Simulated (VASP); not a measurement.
Write the native input for VASP 6.6.1 that does the following.

| Property | Result |
| --- | --- |
| Task | single point |
| Functional | r2SCAN |
| Potentials or basis | VASP PAW PBE potentials, release 64 (P) |
| Cutoff | 520 eV |
| k mesh | 18 × 18 × 18 |
| Occupations | gaussian, width 0.15 eV |
| Spin | no spin polarisation |
| Dipole correction | no |
| Further INCAR settings | ALGO = Normal; EDIFF = 1e-07; NBANDS = 12 |

Crystal: P.

```xyz
2
Lattice="1.6740 0.9665 3.0358 -1.6740 0.9665 3.0358 0.0000 -1.9329 3.0358" Properties=species:S:1:pos:R:3 pbc="T T T"
P     0.0000    0.0000    2.0681
P     0.0000    0.0000    7.0393
```

This cell differs from its parent crystal: strain -0.030 along x and y, -0.030 along z.

These files were run (other wordings do the same):

POSCAR

```
P
1.0
    1.6739534227      0.9664574592      3.0357896117
   -1.6739534227      0.9664574592      3.0357896117
    0.0000000000     -1.9329149184      3.0357896117
P
2
Direct
    0.2270802500      0.2270802500      0.2270802500
    0.7729197500      0.7729197500      0.7729197500
```

INCAR.step1

```
ALGO     = Normal         # electronic algorithm
EDIFF    = 1E-4           # SCF threshold, eV
ENCUT    = 520            # plane-wave cutoff, eV
GGA      = PE             # functional
ISMEAR   = 0              # smearing method
LASPH    = T              # aspherical terms in the spheres
LCHARG   = F              # write CHGCAR
LREAL    = F              # projectors in reciprocal space
LWAVE    = T              # write WAVECAR
NBANDS   = 12             # bands
NELM     = 60             # most SCF steps
PREC     = Accurate       # precision mode
SIGMA    = 0.15           # smearing width, eV
```

INCAR.step2

```
ALGO     = Normal         # electronic algorithm
EDIFF    = 1E-7           # SCF threshold, eV
ENCUT    = 520            # plane-wave cutoff, eV
ISIF     = 2              # what is computed and relaxed
ISMEAR   = 0              # smearing method
ISTART   = 1            
LASPH    = T              # aspherical terms in the spheres
LCHARG   = F              # write CHGCAR
LMIXTAU  = T            
LREAL    = F              # projectors in reciprocal space
LWAVE    = F              # write WAVECAR
METAGGA  = R2SCAN         # meta-GGA
NBANDS   = 12             # bands
NELM     = 60             # most SCF steps
PREC     = Accurate       # precision mode
SIGMA    = 0.15           # smearing width, eV
```

KPOINTS

```
k-points
0
Gamma
  18 18 18
```

Potentials or basis: VASP PAW PBE potentials, release 64 (P).

Run with:

```console
$ cat potpaw_PBE.64/P/POTCAR > POTCAR
$ cp INCAR.step1 INCAR
$ mpirun -np 1 vasp_std > vasp.out
$ cp INCAR.step2 INCAR
$ mpirun -np 1 vasp_std > vasp.out
```

Results of the run:

- Pressure: 10.2 GPa
- Largest force: 0.604 eV/Å
- Band gap on the k mesh: zero (bands 5 and 6 overlap by 1.28 eV)

Caveat: the cell differs from its parent crystal (strain -0.030 along x and y, -0.030 along z); the stress differs along the axes, from 7 to 12 GPa; the PAW data sets were made with another functional, which shifts forces and pressure a little.

It took 7.8 min on 1 thread of Intel(R) Xeon(R) 6975P-C (Granite Rapids), with other jobs on the host, peak memory 0.28 GiB.
